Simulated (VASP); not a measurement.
Sr, 2 atoms in the cell. It takes space group P6_3/mmc (No. 194, hexagonal). The conventional cell has a = 4.162 Å, b = 4.162 Å, c = 6.826 Å, α = 90.00°, β = 90.00°, γ = 120.00°. Sr (site symmetry -6m2) has 12 Sr at 4.16 to 4.17 Å within 5.5 Å. This isn't the form of Sr at room conditions, which is fcc.

```yaml
Program: VASP 6.6.1
Task: single point
Functional: PBEsol
Potentials_or_basis: VASP PAW PBE potentials, release 64 (Sr_sv)
Cutoff: 520 eV
k_mesh: 11 × 11 × 6
Occupations: fermi-dirac, width 0.05 eV
Spin: no spin polarisation
Dipole_correction: no
Further_INCAR_settings: ALGO = Normal; EDIFF = 1e-06; NBANDS = 17
```

Potentials or basis: VASP PAW PBE potentials, release 64 (Sr_sv).

Launch:

```sh
$ cat potpaw_PBE.64/Sr_sv/POTCAR > POTCAR
$ mpirun -np 1 vasp_std > vasp.out
```

Hardware: 1 thread of Oxide Virtual Turin-like Processor (shared host).

Problem. How long does it take, and how much memory?

Solution. It took 98 s on 1 thread of Oxide Virtual Turin-like Processor, with other jobs on the host, peak memory 0.24 GiB. Counts: scf iterations 11, k points 64.
